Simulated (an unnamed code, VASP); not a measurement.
# One calculation of FeCo, two programs

```
Fe Co
1.0
     2.84491    0.00000    0.00000
     0.00000    2.84491    0.00000
     0.00000    0.00000    2.84491
Fe Co
1 1
Direct
  0.00000 0.00000 0.00000
  0.50000 0.50000 0.50000
```

Alike in both runs: functional PBE; k mesh 14 × 14 × 14; occupations gaussian, width 0.1 eV; collinear spin.

The unnamed code relaxed the structure, and its values are those at the end. VASP's run is a single point on that final structure, the one shown.

|  | VASP | unnamed code |
| --- | --- | --- |
| version | VASP 6.6.1 | unnamed code |
| potentials or method | VASP PAW PBE potentials, release 64 (Fe, Co) | scalar-relativistic, plane waves, PAW |
| plane-wave cutoff (eV) | 600 | 420 |
| valence electrons in the cell | 17 | 33 |

|  | VASP | unnamed code | unnamed code less VASP |
| --- | --- | --- | --- |
| gap on the k mesh at the Fermi level (eV) | none | none | - |
| pressure (GPa) | -0.4 | 0.0 | +0.45 |
| net moment per atom (μB) | 2.26 | 2.27 | +0.005 |
| size of the moment on the site where the two differ most (μB) | 1.76 | 1.83 | +0.069 |

Site moments also hang on the region over which each program counts them. A gap of «none» marks a metal or a gap that the smearing closes. VASP's potentials hold 17 valence electrons a cell and the unnamed code's 33, so a difference there can come from the potentials and not from the codes.

Cost of the runs:

- unnamed code: 48 s of wall time on 1 thread of an AMD EPYC 7R43 (Zen 3), started by `dft run input.yaml --threads 1 --pin off --max-ram 2560MiB --backend cpu --events-out ev --progress --plain --runs-dir out`.

Each run was timed once on a shared host, so it is rough. The unnamed code's time covers its whole relaxation, of 4 steps. The unnamed code was a development build.
